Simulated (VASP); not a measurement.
# Hf8Si8O31 (a cell with a defect) in VASP: single point with PBE

Aim: the single point of Hf8Si8O31 (a cell with a defect) with PBE.

Program: VASP 6.6.1. These are calculated values, not measurements. Logs are shortened: lines on timing, memory, paths and dates and some standing lists are left out, and cuts for length are marked.

## Step 1: The cell of the first run

The cell holds a defect, 47 atoms: a = 6.572 Å, b = 6.572 Å, c = 11.926 Å, α = 90.00°, β = 90.00°, γ = 90.00°.

## Step 2: Single point, PBE, collinear spin, zero start

INCAR

```
  ALGO = Normal
  EDIFF = 1E-6
  ENCUT = 520
  GGA = PE
  ISIF = 2
  ISMEAR = 0
  ISPIN = 2
  LASPH = T
  LCHARG = T
  LELF = T
  LMAXMIX = 4
  LORBIT = 11
  LREAL = Auto
  LVHAR = T
  LWAVE = F
  MAGMOM = 0 0 0 0 0 0 0 0 0 0 0 0 0 0 0 0 0 0 0 0 0 0 0 0 0 0 0 0 0 0 0 0 0 0 0 0 0 0 0 0 0 0 0 0 0 0 0
  NBANDS = 182
  NELM = 150
  PREC = Accurate
  SIGMA = 0.05
```

KPOINTS

```
k-points
0
Gamma
  2 2 1
```

POSCAR

```
Hf8Si8O31
1.0
    6.5725000000      0.0000000000      0.0000000000
    0.0000000000      6.5725000000      0.0000000000
    0.0000000000      0.0000000000     11.9264000000
Hf Si O
8 8 31
Direct
   -0.0001051782      0.4936644392      0.1281548500
    0.4999390458     -0.0014056252      0.3733774725
   -0.0000631554      0.5024016678      0.6257511797
    0.4999225563      0.0005526939      0.8743685192
   -0.0000683877      0.0069560700     -0.0006957881
   -0.0000470298     -0.0005824170      0.4947935675
    0.4999120635      0.4996501784      0.2506654198
    0.4999123786      0.5017142368      0.7506051197
    0.4999607160     -0.0003953107      0.1249240174
   -0.0000637799      0.4988408412      0.3752613088
    0.4999267245      0.0017432797      0.6238068079
   -0.0000841187      0.5099507673      0.8780198295
   -0.0000812829     -0.0360612610      0.2396148988
    0.4999147803      0.5014017676      0.0007492394
   -0.0000713748      0.0028867417      0.7487487970
    0.4999062583      0.4989974180      0.5004289379
    0.4998120432      0.3145221728      0.4093134626
   -0.0000846715      0.8175239640      0.6586549989
    0.4999766730      0.3152295687      0.9107626195
    0.6859702446     -0.0016928830      0.0348740586
    0.1841657901      0.5016531602      0.2838805444
    0.6857866066      0.0014674255      0.5336008389
    0.1852745413      0.5093419568      0.7875429822
   -0.0001481524      0.1767735262      0.1593022640
   -0.0000369913      0.1899347608      0.6602424400
    0.4998629909      0.6839766966      0.4099080582
    0.4999077203      0.6867077971      0.9104494363
    0.3138647237     -0.0016138350      0.0349142495
    0.3140694629      0.0013744739      0.5335959890
    0.8156287231      0.5017312087      0.2839312777
    0.8146098768      0.5093195535      0.7875112561
    0.5000890418      0.1859701401      0.2144188175
   -0.0000223468      0.6826339571      0.4660563470
    0.4998881302      0.1867128720      0.7151433435
   -0.0000971883      0.6901284018      0.9739196639
    0.1843267715     -0.0089204128      0.3366703873
    0.6860303571      0.5019681718      0.0910001064
    0.1848296554      0.0015128619      0.8400061290
    0.6852156411      0.4994536588      0.5910811528
   -0.0000586225      0.3133361610      0.4643374451
    0.4998743412      0.8131736516      0.2143506421
   -0.0000631833      0.3204945280      0.9660385294
    0.4999568570      0.8163360892      0.7147117427
    0.3138035554      0.5018401266      0.0909930401
    0.8155118107     -0.0092076506      0.3367029909
    0.3146441297      0.4995011858      0.5911220070
    0.8150363391      0.0015739254      0.8400002841
```

Potentials or basis: VASP PAW PBE potentials, release 64 (Hf_pv, Si, O).

Run with:

```sh
cat potpaw_PBE.64/Hf_pv/POTCAR potpaw_PBE.64/Si/POTCAR potpaw_PBE.64/O/POTCAR > POTCAR
mpirun -np 1 vasp_std > vasp.out
```

OUTCAR:

```text
EDIFF = 1E-6
   ENCUT = 520
   GGA = PE
   ISIF = 2
   ISMEAR = 0
   ISPIN = 2
   LASPH = T
   LORBIT = 11
   LREAL = Auto
   NELM = 150
   PREC = Accurate

 ion  position               nearest neighbor table
   1  1.000  0.494  0.128-  37 2.11  44 2.11  24 2.12  21 2.22  30 2.22  42 2.24  35 2.25  10 2.95
                            12 2.99  13 3.36   5 3.55   7 3.60   7 3.60   5 3.71
   2  0.500  0.999  0.373-  26 2.11  17 2.12  45 2.12  36 2.12  41 2.25  32 2.26  22 2.27  29 2.27
                             9 2.96  11 2.99   6 3.59   7 3.59   6 3.59   7 3.60
   3  1.000  0.502  0.626-  25 2.09  18 2.11  46 2.11  39 2.11  33 2.24  31 2.28  23 2.28  40 2.29
                            10 2.99  12 3.01   8 3.61   8 3.61   6 3.62   6 3.66
   4  0.500  0.001  0.874-  27 2.11  38 2.11  47 2.11  19 2.11  43 2.26  34 2.26  20 2.27  28 2.27
                             9 2.99  11 2.99   8 3.60   5 3.61   5 3.61   8 3.61
   5  1.000  0.007  0.999-  42 2.10  35 2.10  28 2.11  20 2.11  24 2.21  38 2.26  47 2.26  13 2.88
                            15 2.99   1 3.55   4 3.61   4 3.61   1 3.71
   6  1.000  0.999  0.495-  40 2.09  33 2.11  29 2.12  22 2.12  45 2.24  36 2.24  18 2.29  25 2.34
                            15 3.03  13 3.05   2 3.59   2 3.59   3 3.62   3 3.66
   7  0.500  0.500  0.251-  41 2.11  32 2.11  30 2.11  21 2.11  17 2.25  26 2.25  37 2.26  44 2.26
                            16 2.98  14 2.98   2 3.59   1 3.60   1 3.60   2 3.60
   8  0.500  0.502  0.751-  43 2.11  34 2.11  23 2.11  31 2.12  46 2.26  39 2.26  27 2.26  19 2.27
                            14 2.98  16 2.98   4 3.60   3 3.61   3 3.61   4 3.61
   9  0.500  1.000  0.125-  41 1.62  32 1.62  20 1.63  28 1.63   2 2.96   4 2.99
  10  1.000  0.499  0.375-  40 1.62  33 1.62  30 1.63  21 1.63   1 2.95   3 2.99
  11  0.500  0.002  0.624-  22 1.63  29 1.63  43 1.63  34 1.63   2 2.99   4 2.99
  12  1.000  0.510  0.878-  31 1.63  23 1.63  42 1.63  35 1.65   1 2.99   3 3.01
  13  1.000  0.964  0.240-  36 1.69  45 1.69  24 1.70   5 2.88   6 3.05   1 3.36
  14  0.500  0.501  0.001-  27 1.63  19 1.63  44 1.63  37 1.63   7 2.98   8 2.98
  15  1.000  0.003  0.749-  25 1.62  18 1.62  47 1.63  38 1.63   5 2.99   6 3.03
  16  0.500  0.499  0.500-  26 1.63  17 1.63  39 1.63  46 1.63   7 2.98   8 2.98
  17  0.500  0.315  0.409-  16 1.63   2 2.12   7 2.25
  18  1.000  0.818  0.659-  15 1.62   3 2.11   6 2.29
  19  0.500  0.315  0.911-  14 1.63   4 2.11   8 2.27
[... 26 lines left out ...]
  46  0.315  0.500  0.591-  16 1.63   3 2.11   8 2.26
  47  0.815  0.002  0.840-  15 1.63   4 2.11   5 2.26

  LATTYP: Found a simple tetragonal cell.
 ALAT       =     6.5725000000
 C/A-ratio  =     1.8145910993

  Lattice vectors:

 A1 = (   6.5725000000,   0.0000000000,   0.0000000000)
 A2 = (   0.0000000000,   6.5725000000,   0.0000000000)
 A3 = (   0.0000000000,   0.0000000000,  11.9264000000)

Analysis of symmetry for initial positions (statically):
=====================================================================
 Subroutine PRICEL returns:
 Original cell was already a primitive cell.

 Routine SETGRP: Setting up the symmetry group for a
 simple tetragonal supercell.

 Subroutine GETGRP returns: Found  1 space group operations
 (whereof  1 operations were pure point group operations)
 out of a pool of 16 trial point group operations.

The static configuration has the point symmetry C_1 .

Analysis of symmetry for dynamics (positions and initial velocities):
=====================================================================
 Subroutine PRICEL returns:
 Original cell was already a primitive cell.

 Routine SETGRP: Setting up the symmetry group for a
 simple tetragonal supercell.

 Subroutine GETGRP returns: Found  1 space group operations
 (whereof  1 operations were pure point group operations)
 out of a pool of 16 trial point group operations.

The dynamic configuration has the point symmetry C_1 .

Analysis of structural, dynamic, and magnetic symmetry:
=====================================================================
 Subroutine PRICEL returns:
 Original cell was already a primitive cell.

 Routine SETGRP: Setting up the symmetry group for a
 simple tetragonal supercell.

 Subroutine GETGRP returns: Found  1 space group operations
 (whereof  1 operations were pure point group operations)
 out of a pool of 16 trial point group operations.

The overall configuration has the point symmetry C_1 .

 Subroutine INISYM returns: Found  1 space group operations
 (whereof  1 operations are pure point group operations),
 and found     1 'primitive' translations

----------------------------------------------------------------------------------------

                                     Primitive cell

  volume of cell :     515.1937

  direct lattice vectors                    reciprocal lattice vectors
     6.572500000  0.000000000  0.000000000     0.152149106  0.000000000  0.000000000
[... 155 lines left out ...]
   EDIFF  = 0.1E-05   stopping-criterion for ELM
   LREAL  =      T    real-space projection
   EDIFFG = 0.1E-04   stopping-criterion for IOM
   NSW    =      0    number of steps for IOM
   IBRION =     -1    ionic relax: 0-MD 1-quasi-New 2-CG
   NFREE  =      0    steps in history (QN), initial steepest desc. (CG)
   ISIF   =      2    stress and relaxation
   ISYM   =      2    0-nonsym 1-usesym 2-fastsym
   POTIM  = 0.5000    time-step for ionic-motion
   TEBEG  =    0.0;   TEEND  =   0.0 temperature during run
   PSTRESS=    0.0 pullay stress
   NELECT =     298.0000    total number of electrons
   NUPDOWN=      -1.0000    fix difference up-down
   EMIN   =  10.00;   EMAX   =-10.00  energy-range for DOS
   EFERMI =   0.00;   METHOD = LEGACY
   ISMEAR =     0;   SIGMA  =   0.05  broadening in eV -4-tet -1-fermi 0-gaus
   EFERMI_NEDOS =   21; number of points for ismear=-14 and -15
   IALGO  =     38    algorithm
   IMIX   =      4    mixing-type and parameters
     AMIX     =   0.40;   BMIX     =  1.00
     AMIX_MAG =   1.60;   BMIX_MAG =  1.00
  volume/ion in A,a.u.               =      10.96        73.97
  Fermi-wavevector in a.u.,A,eV,Ry     =   1.364028  2.577640 25.314637  1.860573
  Thomas-Fermi vector in A             =   2.490380
   LORBIT       =     11    0 simple, 1 ext, 2 COOP (PROOUT), +10 PAW based schemes
   GGA     = PE    functional components
   LHFCALC =     F    Hartree Fock is set to
   AEXX    =    0.0000 exact exchange contribution
   IVDW    =     0    specifies the selected vdW correction
   LEPSILON=     F    determine dielectric tensor
   LRPA    =     F    only Hartree local field effects (RPA)
 spin polarized calculation
 Gauss-broadening in eV      SIGMA  =   0.05
  energy-cutoff  :      520.00
  volume of cell :      515.19
 maximum number of plane-waves:     13852
 NGX is ok and might be reduce to    50
   NGX = 25   NGY = 25   NGZ = 45

 number of electron     297.9999991 magnetization       0.0000000

 number of electron     297.9999989 magnetization      -0.0000000

 Free energy of the ion-electron system (eV)
  ---------------------------------------------------
  ext. energy  EPLUGINS =         0.00000000
  ---------------------------------------------------
  free energy    TOTEN  =      -423.87724074 eV

  energy without entropy =     -423.87724074  energy(sigma->0) =     -423.87724074

 E-fermi :   5.1444     XC(G=0): -11.0314

 val. band max:        4.9078395356   @ k =   0.5000   0.5000   0.0000
 cond. band min:       8.1204098284   @ k =   0.5000   0.0000   0.0000
 fundamental gap:      3.2125702928
 Fermi energy:         5.1443871520

 spin component 1

 k-point     1 :       0.0000    0.0000    0.0000
  band No.  band energies     occupation
      1     -26.2711      1.00000
      2     -26.2244      1.00000
      3     -26.2088      1.00000
      4     -26.1658      1.00000
      5     -26.1459      1.00000
      6     -26.1282      1.00000
[... 645 lines left out ...]
    160       9.4811      0.00000
    161       9.6907      0.00000
 Fermi energy:         5.1443871520

 spin component 2

 k-point     1 :       0.0000    0.0000    0.0000
  band No.  band energies     occupation
      1     -26.2711      1.00000
      2     -26.2244      1.00000
      3     -26.2088      1.00000
      4     -26.1658      1.00000
      5     -26.1459      1.00000
      6     -26.1282      1.00000
[... 645 lines left out ...]
    160       9.4811      0.00000
    161       9.6907      0.00000
 [bands above 161 left out]

------------------------ aborting loop because EDIFF is reached ----------------------------------------

  FORCE on cell =-STRESS in cart. coord.  units (eV):
  Direction    XX          YY          ZZ          XY          YZ          ZX
  --------------------------------------------------------------------------------------
  -------------------------------------------------------------------------------------
  Total       11.3181832     10.8033657     12.0775291     -0.0002605     -2.4159585     -0.0041984
  in kB       35.1978990     33.5968916     37.5593539     -0.0008100     -7.5132786     -0.0130565
  external PRESSURE =      35.4513815 kB  Pullay stress =       0.0000000 kB

 VOLUME and BASIS-vectors are now :
 -----------------------------------------------------------------------------
  energy-cutoff  :      520.00
  volume of cell :      515.19
      direct lattice vectors                 reciprocal lattice vectors
     6.572500000  0.000000000  0.000000000     0.152149106  0.000000000  0.000000000
     0.000000000  6.572500000  0.000000000     0.000000000  0.152149106  0.000000000
     0.000000000  0.000000000 11.926400000     0.000000000  0.000000000  0.083847599

 POSITION                                       TOTAL-FORCE (eV/Angst)
 -----------------------------------------------------------------------------------
      6.57181      3.24461      1.52843         0.001486     -0.151715     -0.062421
      3.28585      6.56326      4.45305        -0.001600     -0.005956      0.001168
      6.57208      3.30203      7.46296        -0.001352      0.002108      0.007041
      3.28574      0.00363     10.42807         0.001023     -0.007217     -0.009660
      6.57205      0.04572     11.91810        -0.000250      0.101970     -0.048019
      6.57219      6.56867      5.90111        -0.001923     -0.018471     -0.012386
[... 39 lines left out ...]
      2.06800      3.28297      7.04996        -0.135683      0.003861      0.134843
      5.35683      0.01034     10.01818        -0.135400     -0.001381      0.141257
 -----------------------------------------------------------------------------------
    total drift:                               -0.002230     -0.001818      0.009154

  FREE ENERGIE OF THE ION-ELECTRON SYSTEM (eV)
  ---------------------------------------------------
  free  energy   TOTEN  =      -423.8772407369 eV

  energy  without entropy=     -423.8772407369  energy(sigma->0) =     -423.87724074

 total charge

# of ion       s       p       d       tot
------------------------------------------
    1        0.283   6.549   1.365   8.197
    2        0.289   6.590   1.373   8.251
    3        0.290   6.595   1.370   8.255
    4        0.290   6.595   1.372   8.257
    5        0.292   6.592   1.402   8.286
    6        0.289   6.589   1.360   8.238
[... 39 lines left out ...]
   46        1.556   3.621   0.000   5.177
   47        1.556   3.619   0.000   5.176
--------------------------------------------------
tot         55.961 172.802  10.992 239.755

 magnetization (x)

# of ion       s       p       d       tot
------------------------------------------
    1       -0.000  -0.000  -0.000  -0.000
    2       -0.000  -0.000   0.000  -0.000
    3       -0.000  -0.000   0.000  -0.000
    4       -0.000  -0.000   0.000  -0.000
    5       -0.000  -0.000   0.000  -0.000
    6        0.000  -0.000  -0.000  -0.000
[... 39 lines left out ...]
   46        0.000   0.000   0.000   0.000
   47       -0.000   0.000   0.000   0.000
--------------------------------------------------
tot         -0.000   0.000  -0.000   0.000
```

Wall time 35 min (1 thread of Oxide Virtual Turin-like, shared host); peak memory 0.94 GiB.

What came out:

| Quantity | Value |
| --- | --- |
| Free energy | -423.8772 eV |
| Pressure | 3.5 GPa |
| Largest force | 0.204 eV/Å |
| Band gap on the k mesh | 3.21 eV |
| Net moment | 0.00 μB per cell |
| Valence electrons inside the program's atomic spheres | Hf 8.20, 8.25, 8.26, 8.29, 8.24, 8.27 (each value once); Si 1.69, 1.68, 1.67, 1.60 (each value once); O 5.18, 5.17, 5.13, 5.16, 5.14 (each value once) |

Forces in eV/Å, atoms in the order of the input:
```
Hf   0.001 -0.152 -0.062
Hf  -0.002 -0.006  0.001
Hf  -0.001  0.002  0.007
Hf   0.001 -0.007 -0.010
Hf   0.000  0.102 -0.048
Hf  -0.002 -0.018 -0.012
Hf   0.000  0.000 -0.004
Hf   0.002  0.008  0.005
Si  -0.003  0.008 -0.004
Si   0.000  0.022  0.000
Si  -0.001  0.002  0.014
Si   0.001  0.000  0.005
Si   0.000  0.007 -0.031
Si   0.001 -0.006 -0.017
Si   0.001 -0.003 -0.012
Si  -0.001  0.005  0.031
O    0.002 -0.135 -0.148
O   -0.001 -0.153 -0.132
O    0.000 -0.127 -0.135
O    0.145 -0.005 -0.123
O    0.129 -0.002 -0.145
O    0.132  0.001 -0.143
O    0.142 -0.009 -0.136
O   -0.001  0.089 -0.124
O    0.000  0.154 -0.133
O    0.000  0.122 -0.150
O    0.000  0.134 -0.140
O   -0.142 -0.004 -0.125
O   -0.131  0.003 -0.142
O   -0.129 -0.005 -0.148
O   -0.144 -0.008 -0.135
O   -0.002  0.137  0.135
O    0.000  0.143  0.127
O   -0.001  0.126  0.135
O    0.001  0.104  0.159
O    0.106 -0.005  0.130
O    0.136 -0.003  0.144
O    0.134  0.000  0.141
O    0.136  0.005  0.137
O    0.000 -0.145  0.120
O    0.001 -0.137  0.133
O   -0.001 -0.114  0.150
O    0.000 -0.131  0.138
O   -0.138 -0.002  0.146
O   -0.102  0.002  0.128
O   -0.136  0.004  0.135
O   -0.135 -0.001  0.141
```

Levels at points of the mesh, in eV from the valence-band top:
Spin up:
| k point | band 145 | band 146 | band 147 | band 148 | band 149 | band 150 | band 151 | band 152 | band 153 | band 154 |
| --- | --- | --- | --- | --- | --- | --- | --- | --- | --- | --- |
| (0.00, 0.00, 0.00) | -1.97 | -1.90 | -1.86 | -1.70 | -0.57 | 3.52 | 3.79 | 4.12 | 4.23 | 4.27 |
| (0.50, 0.00, 0.00) | -1.98 | -1.97 | -1.97 | -1.88 | -0.46 | 3.21 | 3.73 | 3.97 | 4.02 | 4.02 |
| (0.00, 0.50, 0.00) | -2.02 | -1.96 | -1.85 | -1.77 | -0.02 | 3.62 | 3.70 | 3.93 | 3.97 | 4.01 |
| (0.50, 0.50, 0.00) | -2.23 | -2.23 | -2.18 | -2.04 | 0.00 | 3.42 | 3.47 | 3.66 | 3.69 | 3.71 |
Spin down:
```tsv
k point	band 145	band 146	band 147	band 148	band 149	band 150	band 151	band 152	band 153	band 154
(0.00, 0.00, 0.00)	-1.97	-1.90	-1.86	-1.70	-0.57	3.52	3.79	4.12	4.23	4.27
(0.50, 0.00, 0.00)	-1.98	-1.97	-1.97	-1.88	-0.46	3.21	3.73	3.97	4.02	4.02
(0.00, 0.50, 0.00)	-2.02	-1.96	-1.85	-1.77	-0.02	3.62	3.70	3.93	3.97	4.01
(0.50, 0.50, 0.00)	-2.23	-2.23	-2.18	-2.04	0.00	3.42	3.47	3.66	3.69	3.71
```

Caveat: the k points lie up to 0.53 Å⁻¹ apart; spin-orbit coupling is left out, which moves the levels of the heavy elements.
